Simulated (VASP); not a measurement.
Write the native input for VASP 6.6.1 that does the following.

* Task: single point
* Functional: PBEsol
* Potentials or basis: VASP PAW PBE potentials, release 64 (Ga_d, Al, N)
* Cutoff: 520 eV
* k mesh: 6 × 6 × 1
* Occupations: fermi-dirac, width 0.05 eV
* Spin: no spin polarisation
* Dipole correction: no
* Further INCAR settings: ALGO = Normal; EDIFF = 1e-06; NBANDS = 81

The structure of Al3GaN4 (an interface model) lies in POSCAR:

```
Al3GaN4
1.0
    3.1827460636      0.0000000000      0.0000000000
   -1.5913730318      2.7563389449      0.0000000000
    0.0000000000      0.0000000000     29.9243418671
Ga Al N
3 9 12
Direct
    0.6666670000      0.3333330000      0.0850030000
    0.6666670000      0.3333330000      0.2580540000
    0.3333330000      0.6666670000      0.1714570000
    0.6666670000      0.3333330000      0.4246480000
    0.6666670000      0.3333330000      0.5891210000
    0.6666670000      0.3333330000      0.7535970000
    0.6666670000      0.3333330000      0.9180750000
    0.3333330000      0.6666670000      0.3423530000
    0.3333330000      0.6666670000      0.5068830000
    0.3333330000      0.6666670000      0.6713590000
    0.3333330000      0.6666670000      0.8358340000
    0.3333330000      0.6666670000      0.0002680000
    0.3333330000      0.6666670000      0.0640370000
    0.3333330000      0.6666670000      0.2372970000
    0.3333330000      0.6666670000      0.4060350000
    0.3333330000      0.6666670000      0.5705180000
    0.3333330000      0.6666670000      0.7349930000
    0.3333330000      0.6666670000      0.8994660000
    0.6666670000      0.3333330000      0.1508180000
    0.6666670000      0.3333330000      0.3240160000
    0.6666670000      0.3333330000      0.4882820000
    0.6666670000      0.3333330000      0.6527550000
    0.6666670000      0.3333330000      0.8172300000
    0.6666670000      0.3333330000      0.9817100000
```

These files were run (other wordings do the same):

INCAR

```
PREC = Accurate
ENCUT = 520
EDIFF = 1E-6
ISMEAR = -1
SIGMA = 0.05
LREAL = False
LASPH = True
NELM = 120
ALGO = Normal
ISIF = 2
LWAVE = False
LCHARG = False
GGA = PS
NBANDS = 81
GGA_COMPAT = False
```

KPOINTS

```
regular mesh
0
Gamma
  6 6 1
```

Potentials or basis: VASP PAW PBE potentials, release 64 (Ga_d, Al, N).

Command:

```console
$ cat potpaw_PBE.64/Ga_d/POTCAR potpaw_PBE.64/Al/POTCAR potpaw_PBE.64/N/POTCAR > POTCAR
$ mpirun -np 1 vasp_std > vasp.out
```

It gave:

```json
{
 "Pressure": "-4.7 GPa",
 "Largest force": "0.014 eV/Å",
 "Band gap on the k mesh": "2.60 eV"
}
```

Caveat: the PAW data sets were made with another functional, which shifts forces and pressure a little.

Run time: 4.6 min on 1 thread of Intel Xeon 8481C, on a shared host, peak memory 0.41 GiB.
